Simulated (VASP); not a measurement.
A run of VASP 6.6.1 is set up as follows.

The input INCAR:

```
SYSTEM = Zr3PdSe4
PREC = Accurate
ENCUT = 500
EDIFF = 1E-6
ISMEAR = 0
SIGMA = 0.15
LREAL = .False.
LASPH = .True.
NELM = 120
ALGO = Normal
ISIF = 2
LWAVE = .False.
LCHARG = .True.
GGA = PE
LELF = .True.
LVHAR = .True.
NBANDS = 84
GGA_COMPAT = .False.
```

File KPOINTS:

```
Automatic mesh
0
Gamma
  2 2 3
  0 0 0
```

File POSCAR:

```
Zr3PdSe4
1.0
   10.1769099785      0.0000000000      0.0000000000
   -5.0884549892      8.8134625734      0.0000000000
    0.0000000000      0.0000000000      4.2408588361
Zr Pd Se
6 2 8
Direct
    0.5165539476      0.8683204087      0.7500000000
    0.4834460524      0.1316795913      0.2500000000
    0.8683204087      0.3517664611      0.2500000000
    0.1316795913      0.6482335389      0.7500000000
    0.3517664611      0.4834460524      0.7500000000
    0.6482335389      0.5165539476      0.2500000000
    0.0000000000      0.0000000000      0.0000000000
    0.0000000000      0.0000000000      0.5000000000
    0.3078527288      0.9624455842      0.7500000000
    0.6921472712      0.0375544158      0.2500000000
    0.6666666667      0.3333333333      0.7500000000
    0.9624455842      0.6545928554      0.2500000000
    0.0375544158      0.3454071446      0.7500000000
    0.6545928554      0.6921472712      0.7500000000
    0.3454071446      0.3078527288      0.2500000000
    0.3333333333      0.6666666667      0.2500000000
```

Potentials or basis: VASP PAW PBE potentials, release 64 (Zr_sv, Pd, Se).

Command:

```console
$ cat potpaw_PBE.64/Zr_sv/POTCAR potpaw_PBE.64/Pd/POTCAR potpaw_PBE.64/Se/POTCAR > POTCAR
$ mpirun -np 1 vasp_std > vasp.out
```

(1) Predict the largest force.

(2) Predict the band gap on the k mesh.

(3) Predict the pressure.

## Answers

(1) 0.036 eV/Å.

(2) zero (bands 70 and 71 overlap by 0.38 eV).

(3) -0.5 GPa.

Caveat: the k points lie up to 0.49 Å⁻¹ apart.

Time and hardware: the PBE single point behind this (16 atoms in its input) needed 4.8 min on one MPI rank of Intel Xeon 8481C. The host was shared with other jobs.
